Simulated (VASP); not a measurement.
# P (Pm-3m) in VASP: a series of runs

The runs below take P through relaxation of cell and atoms, with PBEsol+D3(BJ).

All numbers are computed with VASP 6.6.1; they aren't measurements. Logs are shortened: lines on timing, memory, paths and dates and some standing lists are left out, and cuts for length are marked.

## (1) The cell of the first run

The structure is cubic, space group Pm-3m (No. 221). The conventional cell has a = 2.020 Å, b = 2.020 Å, c = 2.020 Å, α = 90.00°, β = 90.00°, γ = 90.00°. Within 2.7 Å of P (site symmetry m-3m) lie 6 P at 2.02 Å.

This isn't the form of P at room conditions, which is orthorhombic.

## (2) Relaxation of cell and atoms, PBEsol+D3(BJ), target pressure 200 GPa, at which the enthalpy is minimised

File INCAR:

```
SYSTEM = P
  PREC = Accurate
  ENCUT = 500
  EDIFF = 1E-7
  ISMEAR = 0
  SIGMA = 0.1
  LREAL = .FALSE.
  LASPH = .TRUE.
  NELM = 120
  ALGO = Normal
  ISIF = 3
  LWAVE = .FALSE.
  LCHARG = .FALSE.
  GGA = PS
  IVDW = 12
  IBRION = 2
  NSW = 70
  EDIFFG = -0.004
  PSTRESS = 2000.0
  GGA_COMPAT = .FALSE.
  NELMIN = 4
```

File KPOINTS:

```
regular mesh
0
G
  20 20 20
  0 0 0
```

File POSCAR:

```
P
1.0
    2.0200329781      0.0000000000      0.0000000000
    0.0000000000      2.0200329781      0.0000000000
    0.0000000000      0.0000000000      2.0200329781
P
1
Direct
    0.0000000000      0.0000000000      0.0000000000
```

Potentials or basis: VASP PAW PBE potentials, release 64 (P).

Run with:

```
$ cat potpaw_PBE.64/P/POTCAR > POTCAR
$ mpirun -np 1 vasp_std > vasp.out
```

OUTCAR:

```text
SYSTEM = P
   PREC = Accurate
   ENCUT = 500
   EDIFF = 1E-7
   ISMEAR = 0
   LREAL = .FALSE.
   LASPH = .TRUE.
   NELM = 120
   ISIF = 3
   GGA = PS
   IVDW = 12
   IBRION = 2
   NSW = 70
   EDIFFG = -0.004
   PSTRESS = 2000.0
   NELMIN = 4
 IVDW          = 12

 ion  position               nearest neighbor table
   1  0.000  0.000  0.000-

  LATTYP: Found a simple cubic cell.
 ALAT       =     2.0200329781

  Lattice vectors:

 A1 = (   2.0200329781,   0.0000000000,   0.0000000000)
 A2 = (   0.0000000000,   2.0200329781,   0.0000000000)
 A3 = (   0.0000000000,   0.0000000000,   2.0200329781)

Analysis of symmetry for initial positions (statically):
=====================================================================
 Subroutine PRICEL returns:
 Original cell was already a primitive cell.

 Routine SETGRP: Setting up the symmetry group for a
 simple cubic supercell.

 Subroutine GETGRP returns: Found 48 space group operations
 (whereof 48 operations were pure point group operations)
 out of a pool of 48 trial point group operations.

The static configuration has the point symmetry O_h .

Analysis of symmetry for dynamics (positions and initial velocities):
=====================================================================
 Subroutine PRICEL returns:
 Original cell was already a primitive cell.

 Routine SETGRP: Setting up the symmetry group for a
 simple cubic supercell.

 Subroutine GETGRP returns: Found 48 space group operations
 (whereof 48 operations were pure point group operations)
 out of a pool of 48 trial point group operations.

The dynamic configuration has the point symmetry O_h .

 Subroutine INISYM returns: Found 48 space group operations
 (whereof 48 operations are pure point group operations),
 and found     1 'primitive' translations

----------------------------------------------------------------------------------------

                                     Primitive cell

  volume of cell :       8.2428

  direct lattice vectors                    reciprocal lattice vectors
     2.020032978  0.000000000  0.000000000     0.495041423  0.000000000  0.000000000
     0.000000000  2.020032978  0.000000000     0.000000000  0.495041423  0.000000000
     0.000000000  0.000000000  2.020032978     0.000000000  0.000000000  0.495041423

  length of vectors
     2.020032978  2.020032978  2.020032978     0.495041423  0.495041423  0.495041423

  position of ions in fractional coordinates (direct lattice)
     0.000000000  0.000000000  0.000000000

  ion indices of the primitive-cell ions
   primitive index   ion index
                 1           1

----------------------------------------------------------------------------------------

 KPOINTS: regular mesh

Automatic generation of k-mesh.
 Grid dimensions read from file:
 generate k-points for:   20   20   20

 Generating k-lattice:

  Cartesian coordinates                     Fractional coordinates (reciprocal lattice)
     0.024752071  0.000000000  0.000000000     0.050000000  0.000000000  0.000000000
     0.000000000  0.024752071  0.000000000     0.000000000  0.050000000  0.000000000
     0.000000000  0.000000000  0.024752071     0.000000000  0.000000000  0.050000000

  Length of vectors
     0.024752071  0.024752071  0.024752071

  Shift w.r.t. Gamma in fractional coordinates (k-lattice)
     0.000000000  0.000000000  0.000000000

 Subroutine IBZKPT returns following result:
 ===========================================

 Found    286 irreducible k-points:

 Following reciprocal coordinates:
            Coordinates               Weight
  0.000000  0.000000  0.000000      1.000000
  0.050000  0.000000  0.000000      6.000000
  0.100000  0.000000  0.000000      6.000000
  0.150000  0.000000  0.000000      6.000000
  0.200000  0.000000  0.000000      6.000000
  0.250000  0.000000  0.000000      6.000000
[... 16 lines left out ...]
  0.150000  0.100000  0.000000     24.000000
  0.200000  0.100000  0.000000     24.000000
 [... further k-points ...]
   k-points           NKPTS =    286   k-points in BZ     NKDIM =    286   number of bands    NBANDS=      6
   number of dos      NEDOS =    301   number of ions     NIONS =      1
   total plane-waves  NPLWV =   4096
   dimension x,y,z NGX =    16 NGY =   16 NGZ =   16
   dimension x,y,z NGXF=    32 NGYF=   32 NGZF=   32
   ions per type =               1
   NGX,Y,Z   is equivalent  to a cutoff of  13.17, 13.17, 13.17 a.u.
   NGXF,Y,Z  is equivalent  to a cutoff of  26.34, 26.34, 26.34 a.u.
 SYSTEM =  P
   PREC   = accura    normal or accurate (medium, high low for compatibility)
   ISTART =      0    job   : 0-new  1-cont  2-samecut
   ICHARG =      2    charge: 1-file 2-atom 10-const
   ISPIN  =      1    spin polarized calculation?
   LNONCOLLINEAR =      F non collinear calculations
   LSORBIT =      F    spin-orbit coupling
   LASPH  =      T    aspherical Exc in radial PAW
   ENCUT  =  500.0 eV  36.75 Ry    6.06 a.u.   3.68  3.68  3.68*2*pi/ulx,y,z
   NELM   =    120;   NELMIN=  4; NELMDL= -5     # of ELM steps
   EDIFF  = 0.1E-06   stopping-criterion for ELM
   LREAL  =      F    real-space projection
   EDIFFG = -.4E-02   stopping-criterion for IOM
   NSW    =     70    number of steps for IOM
   IBRION =      2    ionic relax: 0-MD 1-quasi-New 2-CG
   NFREE  =      1    steps in history (QN), initial steepest desc. (CG)
   ISIF   =      3    stress and relaxation
   ISYM   =      2    0-nonsym 1-usesym 2-fastsym
   POTIM  = 0.5000    time-step for ionic-motion
   TEBEG  =    0.0;   TEEND  =   0.0 temperature during run
   PSTRESS= 2000.0 pullay stress
   NELECT =       5.0000    total number of electrons
   NUPDOWN=      -1.0000    fix difference up-down
   EMIN   =  10.00;   EMAX   =-10.00  energy-range for DOS
   EFERMI =   0.00;   METHOD = LEGACY
   ISMEAR =     0;   SIGMA  =   0.10  broadening in eV -4-tet -1-fermi 0-gaus
   EFERMI_NEDOS =   21; number of points for ismear=-14 and -15
   IALGO  =     38    algorithm
   IMIX   =      4    mixing-type and parameters
     AMIX     =   0.40;   BMIX     =  1.00
     AMIX_MAG =   1.60;   BMIX_MAG =  1.00
  volume/ion in A,a.u.               =       8.24        55.63
  Fermi-wavevector in a.u.,A,eV,Ry     =   1.385819  2.618817 26.129895  1.920493
  Thomas-Fermi vector in A             =   2.510193
   LORBIT       =      0    0 simple, 1 ext, 2 COOP (PROOUT), +10 PAW based schemes
   GGA     = PS    functional components
   LHFCALC =     F    Hartree Fock is set to
   AEXX    =    0.0000 exact exchange contribution
   IVDW    =    12    specifies the selected vdW correction
   LEPSILON=     F    determine dielectric tensor
   LRPA    =     F    only Hartree local field effects (RPA)
 conjugate gradient relaxation of ions
 non-spin polarized calculation
 Gauss-broadening in eV      SIGMA  =   0.10
  energy-cutoff  :      500.00
  volume of cell :        8.24
 maximum number of plane-waves:       228
 NGX is ok and might be reduce to    16

--------------------------------------- Ionic step        1  -------------------------------------------

 number of electron       4.9999998 magnetization

 Free energy of the ion-electron system (eV)
  ---------------------------------------------------
  ext. energy  EPLUGINS =         0.00000000
  ---------------------------------------------------
  free energy    TOTEN  =        -3.27640572 eV

  energy without entropy =       -3.27483264  energy(sigma->0) =       -3.27561918

------------------------ aborting loop because EDIFF is reached ----------------------------------------

 Edisp (eV)   -0.69639

 E8    (eV) :    -0.4145

  FORCE on cell =-STRESS in cart. coord.  units (eV):
  Direction    XX          YY          ZZ          XY          YZ          ZX
  --------------------------------------------------------------------------------------
  -------------------------------------------------------------------------------------
  Total      10.27550    10.27550    10.27550    -0.00000     0.00000     0.00000
  in kB    1997.27701  1997.27701  1997.27701    -0.00000     0.00000     0.00000
  external pressure =       -2.72 kB  Pullay stress =     2000.00 kB
[... 63 lines left out ...]
  enthalpy is  TOTEN    =         6.3167733576 eV   P V=       10.2686643170

--------------------------------------- Ionic step        3  -------------------------------------------

 number of electron       4.9999998 magnetization

 Free energy of the ion-electron system (eV)
  ---------------------------------------------------
  ext. energy  EPLUGINS =         0.00000000
  ---------------------------------------------------
  free energy    TOTEN  =        -3.27253405 eV

  energy without entropy =       -3.27095804  energy(sigma->0) =       -3.27174605

 E-fermi :  19.2224     XC(G=0): -13.9970

 val. band max:       19.2219103912   @ k =   0.1500   0.0000   0.0000
 cond. band min:      19.2515285905   @ k =   0.4500   0.4000   0.1000
 fundamental gap:      0.0296181993
 Fermi energy:        19.2224068605

 k-point     1 :       0.0000    0.0000    0.0000
  band No.  band energies     occupation
      1      -4.0304      2.00000
      2      25.4400      0.00000
      3      25.4400      0.00000
      4      28.5841      0.00000
      5      28.5841      0.00000
      6      28.5841      0.00000

 k-point     2 :       0.0500    0.0000    0.0000
  band No.  band energies     occupation
      1      -3.9438      2.00000
      2      24.0188      0.00000
      3      25.5111      0.00000
      4      28.6543      0.00000
      5      28.6543      0.00000
      6      29.9166      0.00000
[... 190 lines left out ...]
 k-point    24 :       0.2000    0.1000    0.0000
  band No.  band energies     occupation
      1      -2.3047      2.00000
      2      17.0086      2.00000
      3      23.3197      0.00000
      4      29.9863      0.00000
      5      31.2639      0.00000
      6      37.7487      0.00000

 [... further k-points ...]

------------------------ aborting loop because EDIFF is reached ----------------------------------------

 Edisp (eV)   -0.69664

 E8    (eV) :    -0.4146

  FORCE on cell =-STRESS in cart. coord.  units (eV):
  Direction    XX          YY          ZZ          XY          YZ          ZX
  --------------------------------------------------------------------------------------
  -------------------------------------------------------------------------------------
  Total      10.28669    10.28669    10.28669     0.00000    -0.00000     0.00000
  in kB    2000.15674  2000.15674  2000.15674     0.00000    -0.00000     0.00000
  external pressure =        0.16 kB  Pullay stress =     2000.00 kB
[... 16 lines left out ...]
  FREE ENERGIE OF THE ION-ELECTRON SYSTEM (eV)
  ---------------------------------------------------
  free  energy   TOTEN  =        -3.9691714508 eV

  energy  without entropy=       -3.9675954394  energy(sigma->0) =       -3.96838345

  enthalpy is  TOTEN    =         6.3167147850 eV   P V=       10.2858862358

 reached required accuracy - stopping structural energy minimisation
```

Wall time 21 s (1 thread of Intel Xeon 8481C, shared host); peak memory 0.13 GiB.

What came out:

```
Free energy                                                : -3.9692 eV
Relaxed volume                                             : 8.24 Å³/atom
Relaxed cell                                               : a = 2.020 Å, b = 2.020 Å, c = 2.020 Å, α = 90.00°, β = 90.00°, γ = 90.00°
Space group after relaxing (to 0.1 Å)                      : Pm-3m (No. 221)
Energy change on relaxing (the run minimises the enthalpy) : +3.6 meV/atom
Ionic steps                                                : 3
Pressure after relaxing                                    : 200.0 GPa
Band gap on the k mesh                                     : zero (an odd number of electrons rules out a gap without spin polarisation)
Dispersion energy per atom                                 : -0.697 eV
```

Step by step:
| step | energy change (eV) | largest force (eV/Å) | pressure (GPa) | volume (Å³) |
| --- | --- | --- | --- | --- |
| 1 | 0.0000 | 0.0000 | 199.73 | 8.24 |
| 2 | 0.0209 | 0.0000 | 201.37 | 8.23 |
| 3 | 0.0036 | 0.0000 | 200.02 | 8.24 |

Final structure:
```xyz
1
Lattice="2.0198 0.0000 0.0000 0.0000 2.0198 0.0000 0.0000 0.0000 2.0198" Properties=species:S:1:pos:R:3 pbc="T T T"
P     0.0000    0.0000    0.0000
```

Levels at points of the mesh, in eV from the Fermi level:
| k point | band 1 | band 2 | band 3 | band 4 | band 5 | band 6 |
| --- | --- | --- | --- | --- | --- | --- |
| (0.00, 0.00, 0.00) | -23.25 | 6.22 | 6.22 | 9.36 | 9.36 | 9.36 |
| (0.50, 0.00, 0.00) | -15.31 | -14.22 | 10.38 | 15.57 | 15.57 | 17.63 |
| (0.50, 0.50, 0.00) | -8.00 | -8.00 | -6.22 | -3.13 | 21.90 | 21.91 |
| (0.50, 0.50, 0.50) | -2.05 | -2.05 | -2.05 | 2.61 | 2.61 | 2.61 |

Caveat: the cell is relaxed towards a set pressure, so the run minimises the enthalpy, not the energy; the PAW data sets were made with another functional, which shifts forces and pressure a little; an odd number of electrons without spin polarisation forces a metal; a magnetic or distorted state may lie lower.

## (3) Relaxation of cell and atoms, PBEsol+D3(BJ), target pressure 1e-06 GPa, at which the enthalpy is minimised

This run uses another cell than the first one, of 10.96 Å³/atom.

File INCAR:

```
SYSTEM = P
  PREC = Accurate
  ENCUT = 500
  EDIFF = 1E-7
  ISMEAR = 0
  SIGMA = 0.1
  LREAL = .False.
  LASPH = .True.
  NELM = 120
  ALGO = Normal
  ISIF = 3
  LWAVE = .False.
  LCHARG = .False.
  GGA = PS
  IVDW = 12
  IBRION = 2
  NSW = 70
  EDIFFG = -0.004
  PSTRESS = 9.999999999999999e-06
  GGA_COMPAT = .False.
  NELMIN = 4
```

File KPOINTS:

```
Automatic mesh
0
Gamma
  20 20 20
  0 0 0
```

File POSCAR:

```
P
1.0
    2.2215813501      0.0000000000      0.0000000000
    0.0000000000      2.2215813501      0.0000000000
    0.0000000000      0.0000000000      2.2215813501
P
1
Direct
    0.0000000000      0.0000000000      0.0000000000
```

Potentials or basis: VASP PAW PBE potentials, release 64 (P).

Run with:

```
$ cat potpaw_PBE.64/P/POTCAR > POTCAR
$ mpirun -np 1 vasp_std > vasp.out
```

It took 54 s on 1 thread of Intel Xeon (Emerald Rapids), shared host; peak memory 0.13 GiB.

It converged, with:

```yaml
Free_energy: -6.1750 eV
Relaxed_volume: 13.73 Å³/atom
Relaxed_cell: a = 2.394 Å, b = 2.394 Å, c = 2.394 Å, α = 90.00°, β = 90.00°, γ = 90.00°
Space_group_after_relaxing_to_0.1_Å: Pm-3m (No. 221)
Energy_change_on_relaxing_the_run_minimises_the_enthalpy: -342.2 meV/atom
Ionic_steps: 20
Pressure_after_relaxing: 0.0 GPa
Band_gap_on_the_k_mesh: zero (an odd number of electrons rules out a gap without spin polarisation)
Dispersion_energy_per_atom: -0.413 eV
```

Step by step:
| step | energy change (eV) | largest force (eV/Å) | pressure (GPa) | volume (Å³) |
| --- | --- | --- | --- | --- |
| 1 | 0.0000 | 0.0000 | 48.07 | 10.96 |
| 2 | -0.1161 | 0.0000 | -17.93 | 17.06 |
| 3 | -0.3420 | 0.0000 | -0.78 | 13.81 |
| 4 | -0.3422 | 0.0000 | -0.22 | 13.75 |
| 5 | -0.3421 | 0.0000 | 0.34 | 13.69 |
| 6 | -0.3421 | 0.0000 | 0.34 | 13.69 |
| 7 | -0.3421 | 0.0000 | 0.33 | 13.69 |
| 8 | -0.3421 | 0.0000 | 0.33 | 13.69 |
| 9 | -0.3421 | 0.0000 | 0.32 | 13.69 |
| 10 | -0.3421 | 0.0000 | 0.32 | 13.69 |
| 11 | -0.3421 | 0.0000 | 0.32 | 13.69 |
| 12 | -0.3421 | 0.0000 | 0.32 | 13.69 |
| 13 | -0.3421 | 0.0000 | 0.32 | 13.69 |
| 14 | -0.3421 | 0.0000 | 0.31 | 13.69 |
| 15 | -0.3421 | 0.0000 | 0.30 | 13.69 |
| 16 | -0.3422 | 0.0000 | 0.28 | 13.70 |
| 17 | -0.3422 | 0.0000 | 0.23 | 13.70 |
| 18 | -0.3422 | 0.0000 | 0.13 | 13.71 |
| 19 | -0.3422 | 0.0000 | -0.07 | 13.73 |
| 20 | -0.3422 | 0.0000 | 0.00 | 13.73 |

Final structure:
```xyz
1
Lattice="2.3944 0.0000 0.0000 0.0000 2.3944 0.0000 0.0000 0.0000 2.3944" Properties=species:S:1:pos:R:3 pbc="T T T"
P     0.0000    0.0000    0.0000
```

Levels at points of the mesh, in eV from the Fermi level:
| k point | band 1 | band 2 | band 3 | band 4 | band 5 | band 6 |
| --- | --- | --- | --- | --- | --- | --- |
| (0.00, 0.00, 0.00) | -17.27 | 5.20 | 5.20 | 5.20 | 6.62 | 6.62 |
| (0.50, 0.00, 0.00) | -12.61 | -9.38 | 8.29 | 8.29 | 9.34 | 14.48 |
| (0.50, 0.50, 0.00) | -7.53 | -5.71 | -5.71 | 0.37 | 11.16 | 17.19 |
| (0.50, 0.50, 0.50) | -2.37 | -2.37 | -2.37 | -1.07 | 4.29 | 4.29 |

Caveat: the cell is relaxed towards a set pressure, so the run minimises the enthalpy, not the energy; the volume moved by over 15 % at a fixed basis, so the end points are rough; the PAW data sets were made with another functional, which shifts forces and pressure a little; an odd number of electrons without spin polarisation forces a metal; a magnetic or distorted state may lie lower.

[end of part 1 of 2]

The gap in the log of VASP goes by the Fermi energy; the results here count the filled bands.